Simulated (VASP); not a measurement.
# In2SnTe3 (P-4m2) in VASP: notebook

Runs on In2SnTe3. Level: PBE. Tasks: single point, relaxation of cell and atoms.

All numbers are computed with VASP 6.6.1; they aren't measurements. Logs are shortened: lines on timing, memory, paths and dates and some standing lists are left out, and cuts for length are marked.

## Step 1: The cell of the first run

Symmetry: P-4m2, No. 115, tetragonal system. Conventional cell: a = 4.378 Å, b = 4.378 Å, c = 9.645 Å, α = 90.00°, β = 90.00°, γ = 90.00°. In (site symmetry 2mm) has 7 Te at 3.29 to 3.39 Å and 2 Sn at 3.39 Å and 4 In at 4.38 Å within 4.4 Å. Within 4.1 Å of Sn (site symmetry -4m2) lie 4 Te at 3.10 Å and 4 In at 3.39 Å. Within 4.4 Å of Te (site symmetry 2mm) lie 5 In at 3.29 to 3.36 Å and 10 Te at 3.83 to 4.38 Å and 2 Sn at 4.30 Å. Te (site symmetry -4m2) has 4 Sn at 3.10 Å and 4 In at 3.39 Å within 4.1 Å.

The cell was generated, and may not be a known phase.

## Step 2: Single point, PBE

Contents of INCAR:

```
PREC = Accurate
ENCUT = 520
EDIFF = 1E-6
ISMEAR = 0
SIGMA = 0.1
LREAL = F
LASPH = T
NELM = 60
ALGO = Normal
ISIF = 2
LWAVE = F
LCHARG = T
GGA = PE
LELF = T
LVHAR = T
NBANDS = 38
```

Contents of KPOINTS:

```
Automatic mesh
0
Gamma
  4 4 2
```

Contents of POSCAR:

```
In2SnTe3
1.0
    4.3780653000      0.0000000000      0.0000000000
    0.0000000000      4.3780653000      0.0000000000
    0.0000000000      0.0000000000      9.6452888900
In Sn Te
2 1 3
Direct
    0.0000000000      0.5000000000      0.7315000300
    0.5000000000      0.0000000000      0.2684999700
    0.0000000000      0.0000000000      0.0000000000
    0.0000000000      0.5000000000      0.3835000100
    0.5000000000      0.0000000000      0.6164999900
    0.5000000000      0.5000000000      0.0000000000
```

Potentials or basis: VASP PAW PBE potentials, release 64 (In_d, Sn_d, Te).

Started as:

```
$ cat potpaw_PBE.64/In_d/POTCAR potpaw_PBE.64/Sn_d/POTCAR potpaw_PBE.64/Te/POTCAR > POTCAR
$ mpirun -np 1 vasp_std > vasp.out
```

OUTCAR:

```text
PREC = Accurate
   ENCUT = 520
   EDIFF = 1E-6
   ISMEAR = 0
   LREAL = F
   LASPH = T
   NELM = 60
   ISIF = 2
   GGA = PE

 ion  position               nearest neighbor table
   1  0.000  0.500  0.732-   5 3.29   5 3.29   5 3.29   5 3.29   4 3.36   3 3.39   6 3.39   6 3.39
                             3 3.39
   2  0.500  0.000  0.268-   4 3.29   4 3.29   4 3.29   4 3.29   5 3.36   6 3.39   3 3.39   6 3.39
                             3 3.39
   3  0.000  0.000  0.000-   6 3.10   6 3.10   6 3.10   6 3.10   2 3.39   2 3.39   1 3.39   1 3.39

   4  0.000  0.500  0.384-   2 3.29   2 3.29   2 3.29   2 3.29   1 3.36
   5  0.500  0.000  0.616-   1 3.29   1 3.29   1 3.29   1 3.29   2 3.36
   6  0.500  0.500  0.000-   3 3.10   3 3.10   3 3.10   3 3.10   2 3.39   1 3.39   1 3.39   2 3.39

  LATTYP: Found a simple tetragonal cell.
 ALAT       =     4.3780653000
 C/A-ratio  =     2.2030938849

  Lattice vectors:

 A1 = (   4.3780653000,   0.0000000000,   0.0000000000)
 A2 = (   0.0000000000,   4.3780653000,   0.0000000000)
 A3 = (   0.0000000000,   0.0000000000,   9.6452888900)

Analysis of symmetry for initial positions (statically):
=====================================================================
 Subroutine PRICEL returns:
 Original cell was already a primitive cell.

 Routine SETGRP: Setting up the symmetry group for a
 simple tetragonal supercell.

 Subroutine GETGRP returns: Found  8 space group operations
 (whereof  8 operations were pure point group operations)
 out of a pool of 16 trial point group operations.

The static configuration has the point symmetry D_2d.

Analysis of symmetry for dynamics (positions and initial velocities):
=====================================================================
 Subroutine PRICEL returns:
 Original cell was already a primitive cell.

 Routine SETGRP: Setting up the symmetry group for a
 simple tetragonal supercell.

 Subroutine GETGRP returns: Found  8 space group operations
 (whereof  8 operations were pure point group operations)
 out of a pool of 16 trial point group operations.

The dynamic configuration has the point symmetry D_2d.

 Subroutine INISYM returns: Found  8 space group operations
 (whereof  8 operations are pure point group operations),
 and found     1 'primitive' translations

----------------------------------------------------------------------------------------

                                     Primitive cell

  volume of cell :     184.8756

[... 86 lines left out ...]
   NSW    =      0    number of steps for IOM
   IBRION =     -1    ionic relax: 0-MD 1-quasi-New 2-CG
   NFREE  =      0    steps in history (QN), initial steepest desc. (CG)
   ISIF   =      2    stress and relaxation
   ISYM   =      2    0-nonsym 1-usesym 2-fastsym
   POTIM  = 0.5000    time-step for ionic-motion
   TEBEG  =    0.0;   TEEND  =   0.0 temperature during run
   PSTRESS=    0.0 pullay stress
   NELECT =      58.0000    total number of electrons
   NUPDOWN=      -1.0000    fix difference up-down
   EMIN   =  10.00;   EMAX   =-10.00  energy-range for DOS
   EFERMI =   0.00;   METHOD = LEGACY
   ISMEAR =     0;   SIGMA  =   0.10  broadening in eV -4-tet -1-fermi 0-gaus
   EFERMI_NEDOS =   21; number of points for ismear=-14 and -15
   IALGO  =     38    algorithm
   IMIX   =      4    mixing-type and parameters
     AMIX     =   0.40;   BMIX     =  1.00
     AMIX_MAG =   1.60;   BMIX_MAG =  1.00
  volume/ion in A,a.u.               =      30.81       207.93
  Fermi-wavevector in a.u.,A,eV,Ry     =   1.112391  2.102115 16.836046  1.237414
  Thomas-Fermi vector in A             =   2.248965
   LORBIT       =      0    0 simple, 1 ext, 2 COOP (PROOUT), +10 PAW based schemes
   GGA     = PE    functional components
   LHFCALC =     F    Hartree Fock is set to
   AEXX    =    0.0000 exact exchange contribution
   IVDW    =     0    specifies the selected vdW correction
   LEPSILON=     F    determine dielectric tensor
   LRPA    =     F    only Hartree local field effects (RPA)
 non-spin polarized calculation
 Gauss-broadening in eV      SIGMA  =   0.10
  energy-cutoff  :      520.00
  volume of cell :      184.88
 maximum number of plane-waves:      5016
 NGX is ok and might be reduce to    36

 number of electron      57.9999998 magnetization

 Free energy of the ion-electron system (eV)
  ---------------------------------------------------
  ext. energy  EPLUGINS =         0.00000000
  ---------------------------------------------------
  free energy    TOTEN  =       -18.41970243 eV

  energy without entropy =      -18.38928372  energy(sigma->0) =      -18.40449308

 E-fermi :   6.0448     XC(G=0):  -9.5689

 val. band max:        6.0213225571   @ k =   0.2500   0.2500   0.0000
 cond. band min:       6.0716322781   @ k =   0.5000   0.0000   0.0000
 fundamental gap:      0.0503097210
 Fermi energy:         6.0448206557

 k-point     1 :       0.0000    0.0000    0.0000
  band No.  band energies     occupation
      1     -15.6827      2.00000
      2     -15.6803      2.00000
      3     -15.6792      2.00000
      4     -15.6673      2.00000
      5     -15.6673      2.00000
      6      -8.0234      2.00000
[... 481 lines left out ...]
     37      11.8164      0.00000
     38      11.9453      0.00000

------------------------ aborting loop because EDIFF is reached ----------------------------------------

  FORCE on cell =-STRESS in cart. coord.  units (eV):
  Direction    XX          YY          ZZ          XY          YZ          ZX
  --------------------------------------------------------------------------------------
  -------------------------------------------------------------------------------------
  Total       -1.1534283     -1.1534283      0.6204370      0.0000000      0.0000000      0.0000000
  in kB       -9.9958900     -9.9958900      5.3768581      0.0000000      0.0000000      0.0000000
  external PRESSURE =      -4.8716406 kB  Pullay stress =       0.0000000 kB

 VOLUME and BASIS-vectors are now :
 -----------------------------------------------------------------------------
  energy-cutoff  :      520.00
  volume of cell :      184.88
      direct lattice vectors                 reciprocal lattice vectors
     4.378065300  0.000000000  0.000000000     0.228411394  0.000000000  0.000000000
     0.000000000  4.378065300  0.000000000     0.000000000  0.228411394  0.000000000
     0.000000000  0.000000000  9.645288890     0.000000000  0.000000000  0.103677558

 POSITION                                       TOTAL-FORCE (eV/Angst)
 -----------------------------------------------------------------------------------
      0.00000      2.18903      7.05553         0.000000     -0.000000     -0.883224
      2.18903      0.00000      2.58976        -0.000000      0.000000      0.883224
      0.00000      0.00000      0.00000         0.000000     -0.000000      0.000000
      0.00000      2.18903      3.69897         0.000000     -0.000000     -0.348798
      2.18903      0.00000      5.94632         0.000000     -0.000000      0.348798
      2.18903      2.18903      0.00000         0.000000      0.000000      0.000000
 -----------------------------------------------------------------------------------
    total drift:                                0.000000      0.000000      0.000000

  FREE ENERGIE OF THE ION-ELECTRON SYSTEM (eV)
  ---------------------------------------------------
  free  energy   TOTEN  =       -18.4197024299 eV

  energy  without entropy=      -18.3892837235  energy(sigma->0) =      -18.40449308
```

stdout:

```text
POSCAR found type information on POSCAR InSnTe
 POSCAR found :  3 types and       6 ions
 scaLAPACK will be used
 LDA part: xc-table for (Slater+PW92), standard interpolation
 POSCAR, INCAR and KPOINTS ok, starting setup
 FFT: planning ... GRIDC
 FFT: planning ... GRID_SOFT
 FFT: planning ... GRID
 WAVECAR not read
 entering main loop
```

Wall time 40 s (1 thread of Intel Xeon 6975P-C (Granite Rapids), shared host); peak memory 0.32 GiB.

Results:

```
Free energy            : -18.4197 eV
Pressure               : -0.5 GPa
Largest force          : 0.883 eV/Å
Band gap on the k mesh : zero (bands 29 and 30 overlap by 1.42 eV)
```

Forces on the atoms (eV/Å):
```
In   0.000  0.000 -0.883
In   0.000  0.000  0.883
Sn   0.000  0.000  0.000
Te   0.000  0.000 -0.349
Te   0.000  0.000  0.349
Te   0.000  0.000  0.000
```

Levels at points of the mesh, in eV from the Fermi level:
```tsv
k point	band 26	band 27	band 28	band 29	band 30	band 31	band 32	band 33
(0.00, 0.00, 0.00)	-1.57	-1.57	-0.43	-0.43	0.76	1.37	3.50	3.83
(0.50, 0.00, 0.00)	-1.23	-0.44	-0.32	0.03	0.30	0.50	1.52	1.58
(0.50, 0.50, 0.00)	-3.13	-2.64	-0.63	-0.44	-0.44	0.74	2.46	2.46
(0.00, 0.00, 0.50)	-1.73	-0.43	-0.22	-0.22	1.06	1.56	2.62	2.66
(0.50, 0.00, 0.50)	-0.38	-0.35	-0.24	0.09	0.40	0.49	1.21	1.41
(0.50, 0.50, 0.50)	-2.02	-1.91	-1.69	-1.21	-1.21	-0.18	3.72	3.72
```

Caveat: spin-orbit coupling is left out, which moves the levels of the heavy elements.

## Step 3: Single point, PBE

This run uses another cell than the first one, of 33.32 Å³/atom.

Contents of INCAR:

```
ALGO = Normal ; EDIFF = 1E-6
ENCUT = 520 ; GGA = PE
ISIF = 2 ; ISMEAR = 0
LASPH = T ; LCHARG = T
LELF = T ; LREAL = F
LVHAR = T ; LWAVE = F
NBANDS = 38 ; NELM = 60
PREC = Accurate ; SIGMA = 0.1
```

Contents of KPOINTS:

```
k-points
0
Gamma
  4 4 2
```

Contents of POSCAR:

```
In2SnTe3
1.0
    4.3486697215      0.0000000000      0.0000000000
    0.0000000000      4.3486697215      0.0000000000
    0.0000000000      0.0000000000     10.5730836089
In Sn Te
2 1 3
Direct
    0.0000000000      0.5000000000      0.6202526425
    0.5000000000      0.0000000000      0.3797473575
    0.0000000000      0.0000000000      0.0000000000
    0.0000000000      0.5000000000      0.3325581624
    0.5000000000      0.0000000000      0.6674418376
    0.5000000000      0.5000000000      0.0000000000
```

Potentials or basis: VASP PAW PBE potentials, release 64 (In_d, Sn_d, Te).

Started as:

```
$ cat potpaw_PBE.64/In_d/POTCAR potpaw_PBE.64/Sn_d/POTCAR potpaw_PBE.64/Te/POTCAR > POTCAR
$ mpirun -np 1 vasp_std > vasp.out
```

Run time: 39 s. Hardware: 1 thread of Intel Xeon 6975P-C (Granite Rapids), shared host; peak memory 0.31 GiB.

It converged, with:

| Quantity | Value |
| --- | --- |
| Free energy | -19.3170 eV |
| Pressure | 0.0 GPa |
| Largest force | 0.011 eV/Å |
| Band gap on the k mesh | zero (bands 29 and 30 overlap by 1.78 eV) |

Forces on the atoms (eV/Å):
```
In   0.000  0.000  0.011
In   0.000  0.000 -0.011
Sn   0.000  0.000  0.000
Te   0.000  0.000 -0.007
Te   0.000  0.000  0.007
Te   0.000  0.000  0.000
```

Stress tensor (GPa, compression positive):
```
-0.09  0.00  0.00
 0.00 -0.09  0.00
 0.00  0.00  0.10
```

Levels at points of the mesh, in eV from the Fermi level:
```
           k point  band 26  band 27  band 28  band 29  band 30  band 31  band 32  band 33
(0.00, 0.00, 0.00)    -2.43    -1.81    -1.81    -1.64    -0.66     1.67     3.28     3.42
(0.50, 0.00, 0.00)    -1.21    -1.03    -0.63     0.13     0.62     0.73     1.38     1.47
(0.50, 0.50, 0.00)    -3.70    -3.69    -1.37    -1.37    -1.21     0.50     2.52     2.52
(0.00, 0.00, 0.50)    -2.58    -1.72    -1.72    -1.39    -0.80     1.71     2.90     2.91
(0.50, 0.00, 0.50)    -1.05    -1.00     0.11     0.39     0.59     0.71     1.29     1.32
(0.50, 0.50, 0.50)    -3.55    -3.53    -1.62    -1.62    -1.39     0.21     3.41     3.41
```

Caveat: the k points lie up to 0.36 Å⁻¹ apart, too coarse for converged energies and pressures of a metal; spin-orbit coupling is left out, which moves the levels of the heavy elements.

(Continued in part 2 of 2.)

The gap in the log of VASP goes by the Fermi energy; the results here count the filled bands.